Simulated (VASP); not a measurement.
# BiS (R-3m) in VASP: notebook, part 2 of 2

VASP 6.6.1.

### Step 3. Single point, B3LYP

The input, POSCAR:

```
BiS
1.0
    2.1092708700      1.2177881000      3.5004874800
   -2.1092708700      1.2177881000      3.5004874800
    0.0000000000     -2.4355762100      3.5004874800
Bi S
1 1
Direct
    0.0000000000      0.0000000000      0.0000000000
    0.5000000000      0.5000000000      0.5000000000
```

The input, INCAR.step1:

```
SYSTEM = BiS
ALGO = Normal
EDIFF = 1E-5
ENCUT = 520
GGA = PE
ISIF = 2
ISMEAR = -1
LASPH = .TRUE.
LREAL = .FALSE.
LWAVE = .TRUE.
NBANDS = 18
NELM = 60
PREC = Accurate
SIGMA = 0.05
```

The input, INCAR.step2:

```
SYSTEM = BiS
AEXX = 0.2
AGGAC = 0.81
AGGAX = 0.72
ALDAC = 0.19
ALGO = Normal
EDIFF = 1E-7
ENCUT = 520
GGA = B3
ISIF = 2
ISMEAR = -1
ISTART = 1
LASPH = .TRUE.
LCHARG = .TRUE.
LELF = .TRUE.
LHFCALC = .TRUE.
LREAL = .FALSE.
LVHAR = .TRUE.
LWAVE = .FALSE.
NBANDS = 18
NELM = 60
PREC = Accurate
PRECFOCK = Normal
SIGMA = 0.05
```

The input, KPOINTS:

```
k-points
0
G
  4 4 4
  0 0 0
```

Potentials or basis: VASP PAW PBE potentials, release 64 (Bi_d, S).

The run is started by

```bash
$ cat potpaw_PBE.64/Bi_d/POTCAR potpaw_PBE.64/S/POTCAR > POTCAR
$ cp INCAR.step1 INCAR
$ mpirun -np 1 vasp_std > vasp.out
$ cp INCAR.step2 INCAR
$ mpirun -np 1 vasp_std > vasp.out
```

It took 14 min on 1 thread of Intel Xeon Platinum 8259CL at 2.50GHz (Skylake/Cascade Lake), shared host; peak memory 0.19 GiB.

The run converged. Its results:

```
Free energy            : -9.2473 eV
Pressure               : 0.4 GPa
Band gap on the k mesh : zero (an odd number of electrons rules out a gap without spin polarisation)
```

Levels at points of the mesh, in eV from the Fermi level:
```csv
k point,band 8,band 9,band 10,band 11,band 12,band 13
"(0.00, 0.00, 0.00)",-4.46,-4.32,-4.32,2.93,2.93,2.97
"(0.50, 0.00, 0.00)",-3.91,-3.86,-2.75,-1.89,-0.72,-0.66
"(0.50, 0.50, 0.00)",-7.59,-5.84,-5.73,3.17,3.70,3.72
"(0.50, 0.50, 0.50)",-3.83,-3.83,-2.67,-1.77,-0.57,-0.57
```

Caveat: the k points lie up to 0.46 Å⁻¹ apart, too coarse for converged energies and pressures of a metal; the PAW data sets were made with another functional, which shifts forces and pressure a little; spin-orbit coupling is left out, which moves the levels of the heavy elements; an odd number of electrons without spin polarisation forces a metal; a magnetic or distorted state may lie lower.

### Step 4. Single point, PBE-based screened hybrid with 25 % exact exchange

POSCAR is that of step 3.

The input, INCAR.step1:

```
PREC = Accurate
ENCUT = 520
EDIFF = 1E-5
ISMEAR = -1
SIGMA = 0.05
LREAL = False
LASPH = True
NELM = 100
ALGO = Normal
ISIF = 2
LWAVE = True
LCHARG = False
GGA = PE
NBANDS = 18
```

The input, INCAR.step2:

```
PREC = Accurate
ENCUT = 520
EDIFF = 1E-6
ISMEAR = -1
SIGMA = 0.05
LREAL = False
LASPH = True
NELM = 100
ALGO = Normal
ISIF = 2
LWAVE = False
LCHARG = False
GGA = PE
LHFCALC = True
AEXX = 0.25
HFSCREEN = 0.3
PRECFOCK = Normal
ISTART = 1
NBANDS = 18
```

The input, KPOINTS:

```
regular mesh
0
Gamma
  4 4 4
```

The run is started by

```bash
$ cat potpaw_PBE.64/Bi_d/POTCAR potpaw_PBE.64/S/POTCAR > POTCAR
$ cp INCAR.step1 INCAR
$ mpirun -np 1 vasp_std > vasp.out
$ cp INCAR.step2 INCAR
$ mpirun -np 1 vasp_std > vasp.out
```

Run time: 8.5 min. Hardware: 1 thread of Intel Xeon Platinum 8259CL at 2.50GHz (Skylake/Cascade Lake), shared host; peak memory 0.29 GiB.

It converged, with:

```
Free energy            : -9.3969 eV
Pressure               : -3.3 GPa
Band gap on the k mesh : zero (an odd number of electrons rules out a gap without spin polarisation)
```

Stress tensor (GPa, compression positive):
```
-3.29  0.00  0.00
 0.00 -3.29  0.00
 0.00  0.00 -3.40
```

Levels at points of the mesh, in eV from the Fermi level:
```tsv
k point	band 6	band 7	band 8	band 9	band 10	band 11	band 12	band 13	band 14	band 15
(0.00, 0.00, 0.00)	-16.67	-9.85	-4.07	-3.93	-3.93	2.77	2.77	2.80	5.38	5.60
(0.50, 0.00, 0.00)	-15.05	-12.72	-3.57	-3.52	-2.39	-1.64	-0.41	-0.34	7.47	9.06
(0.50, 0.50, 0.00)	-14.88	-11.40	-7.26	-5.47	-5.35	2.62	3.54	3.55	3.95	9.89
(0.50, 0.50, 0.50)	-15.08	-12.79	-3.49	-3.49	-2.30	-1.51	-0.26	-0.26	7.44	9.16
```

Caveat: the k points lie up to 0.46 Å⁻¹ apart, too coarse for converged energies and pressures of a metal; the PAW data sets were made with another functional, which shifts forces and pressure a little; spin-orbit coupling is left out, which moves the levels of the heavy elements; an odd number of electrons without spin polarisation forces a metal; a magnetic or distorted state may lie lower.

### Step 5. Relaxation of cell and atoms, HSE06

POSCAR is that of step 4.

The input, INCAR.step1:

```
SYSTEM = BiS
PREC = Accurate
ENCUT = 600
EDIFF = 1E-5
ISMEAR = -1
SIGMA = 0.05
LREAL = .FALSE.
LASPH = .TRUE.
NELM = 60
ALGO = Normal
LWAVE = .TRUE.
LCHARG = .FALSE.
GGA = PE
NBANDS = 18
```

The input, INCAR.step2:

```
SYSTEM = BiS
PREC = Accurate
ENCUT = 600
EDIFF = 1E-7
ISMEAR = -1
SIGMA = 0.05
LREAL = .FALSE.
LASPH = .TRUE.
NELM = 60
ALGO = Normal
ISIF = 3
LWAVE = .FALSE.
LCHARG = .FALSE.
GGA = PE
LHFCALC = .TRUE.
HFSCREEN = 0.2079
PRECFOCK = Normal
IBRION = 2
NSW = 60
EDIFFG = -0.01
ISTART = 1
```

The input, KPOINTS:

```
Automatic mesh
0
G
  4 4 4
  0 0 0
```

The run is started by

```bash
$ cat potpaw_PBE.64/Bi_d/POTCAR potpaw_PBE.64/S/POTCAR > POTCAR
$ cp INCAR.step1 INCAR
$ mpirun -np 1 vasp_std > vasp.out
$ cp INCAR.step2 INCAR
$ mpirun -np 1 vasp_std > vasp.out
```

Run time: 1.6 h. Hardware: 1 thread of AMD EPYC 9R45 (Zen 5), shared host; peak memory 0.31 GiB.

Results (log left out):

- Free energy: -9.7379 eV
- Relaxed volume: 25.57 Å³/atom
- Relaxed cell: a = 4.198 Å, b = 4.198 Å, c = 4.198 Å, α = 59.02°, β = 59.02°, γ = 59.02°
- Space group after relaxing (to 0.1 Å): R-3m (No. 166)
- Energy gained by relaxing: 15.2 meV/atom
- Ionic steps: 8
- Pressure after relaxing: 0.0 GPa
- Band gap on the k mesh: zero (an odd number of electrons rules out a gap without spin polarisation)

Step by step:
| step | energy change (eV) | largest force (eV/Å) | pressure (GPa) | volume (Å³) |
| --- | --- | --- | --- | --- |
| 1 | 0.0000 | 0.0000 | -3.35 | 53.95 |
| 2 | -0.0194 | 0.0000 | 2.33 | 49.66 |
| 3 | -0.0303 | 0.0000 | 0.00 | 51.20 |
| 4 | -0.0302 | 0.0000 | -0.07 | 51.25 |
| 5 | -0.0303 | 0.0000 | -0.08 | 51.25 |
| 6 | -0.0303 | 0.0000 | -0.08 | 51.24 |
| 7 | -0.0303 | 0.0000 | -0.07 | 51.22 |
| 8 | -0.0303 | 0.0000 | 0.05 | 51.14 |

Final structure:
```
Bi S
1.0
     2.06781    1.19385    3.45258
    -2.06781    1.19385    3.45258
     0.00000   -2.38770    3.45258
Bi S
1 1
Direct
  0.00000 0.00000 0.00000
  0.50000 0.50000 0.50000
```

Levels at points of the mesh, in eV from the Fermi level:
| k point | band 8 | band 9 | band 10 | band 11 | band 12 | band 13 |
| --- | --- | --- | --- | --- | --- | --- |
| (0.00, 0.00, 0.00) | -4.45 | -4.24 | -4.24 | 3.09 | 3.09 | 3.13 |
| (0.50, 0.00, 0.00) | -3.87 | -3.80 | -2.41 | -1.75 | -0.49 | -0.40 |
| (0.50, 0.50, 0.00) | -7.88 | -5.96 | -5.80 | 2.48 | 3.93 | 3.94 |
| (0.50, 0.50, 0.50) | -3.75 | -3.75 | -2.28 | -1.56 | -0.26 | -0.26 |

Caveat: the k points lie up to 0.46 Å⁻¹ apart in the final cell, too coarse for converged energies and pressures of a metal; the PAW data sets were made with another functional, which shifts forces and pressure a little; spin-orbit coupling is left out, which moves the levels of the heavy elements; an odd number of electrons without spin polarisation forces a metal; a magnetic or distorted state may lie lower.

### Step 6. Single point, HSE06, non-collinear spin, zero start, spin-orbit coupling

POSCAR is that of step 5.

The input, INCAR.step1:

```
SYSTEM = BiS
PREC = Accurate ; ENCUT = 520
EDIFF = 1E-5 ; ISMEAR = -1
SIGMA = 0.05 ; LREAL = .False.
LASPH = .True. ; NELM = 150
ALGO = Normal ; ISIF = 2
LWAVE = .True. ; LCHARG = .False.
LNONCOLLINEAR = .True. ; MAGMOM = 0 0 0 0 0 0
LORBIT = 11 ; LSORBIT = .True.
GGA_COMPAT = .False. ; LORBMOM = .True.
GGA = PE ; NBANDS = 33
KPAR = 2
```

The input, INCAR.step2:

```
SYSTEM = BiS
PREC = Accurate ; ENCUT = 520
EDIFF = 1E-7 ; ISMEAR = -1
SIGMA = 0.05 ; LREAL = .False.
LASPH = .True. ; NELM = 150
ALGO = Normal ; ISIF = 2
LWAVE = .False. ; LCHARG = .False.
LNONCOLLINEAR = .True. ; MAGMOM = 0 0 0 0 0 0
LORBIT = 11 ; LSORBIT = .True.
GGA_COMPAT = .False. ; LORBMOM = .True.
GGA = PE ; LHFCALC = .True.
HFSCREEN = 0.2079 ; PRECFOCK = Normal
ISTART = 1 ; NBANDS = 33
KPAR = 2
```

The input, KPOINTS:

```
Automatic mesh
0
Gamma
  4 4 4
  0 0 0
```

Potentials or basis: VASP PAW PBE potentials, release 64 (Bi_d, S).

The run is started by

```bash
$ cat potpaw_PBE.64/Bi_d/POTCAR potpaw_PBE.64/S/POTCAR > POTCAR
$ cp INCAR.step1 INCAR
$ mpirun -np 2 vasp_ncl > vasp.out
$ cp INCAR.step2 INCAR
$ mpirun -np 2 vasp_ncl > vasp.out
```

It took 67 min on 2 MPI ranks of Intel Xeon Platinum 8488C (Sapphire Rapids), shared host; peak memory 0.43 GiB.

The run converged. Its results:

| Property | Result |
| --- | --- |
| Free energy | -10.6314 eV |
| Pressure | -1.9 GPa |
| Net moment | 0.00 μB per cell |
| Valence electrons inside the program's atomic spheres | Bi 12.65; S 3.63 |

Stress tensor (GPa, compression positive):
```
-1.84  0.00  0.00
 0.00 -1.84  0.00
 0.00  0.00 -2.12
```

Moments on the atoms (μB; x, y, z):
```
Bi  0.00 0.00 0.00
S   0.00 0.00 0.00
```

Caveat: the k points lie up to 0.46 Å⁻¹ apart; the PAW data sets were made with another functional, which shifts forces and pressure a little.

### Step 7. Summary

| task | level | spin | cell | cutoff (eV) | share of exact exchange | screening parameter | gap on the mesh (eV) | pressure (GPa) |
| --- | --- | --- | --- | --- | --- | --- | --- | --- |
| single point | PBE0 | off | as given | 520 | 0.25 | - | none | -3.8 |
| single point | B3LYP | off | as given | 520 | 0.2 | - | none | 0.4 |
| single point | PBE-based screened hybrid with 25 % exact exchange | off | as given | 520 | 0.25 | 0.3 1/Å | none | -3.3 |
| relaxation of cell and atoms | HSE06 | off | relaxed | 600 | 0.25 | 0.2079 1/Å | none | 0.0 |
| single point | HSE06 | non-collinear, zero start, SOC | as given | 520 | 0.25 | 0.2079 1/Å | - | -1.9 |

Alike in all rows: potentials or basis VASP PAW PBE potentials, release 64 (Bi_d, S); k mesh 4 × 4 × 4; smearing fermi-dirac 0.05 eV.

Caveats: all runs use coarse meshes; the PAW data sets were made with another functional, which shifts forces and pressure a little; spin-orbit coupling is left out, which moves the levels of the heavy elements (at least some runs); an odd number of electrons without spin polarisation forces a metal (at least some runs); a magnetic or distorted state may lie lower (at least some runs).

Total energies depend on the potentials used, so only differences within one code and one set of settings carry meaning.
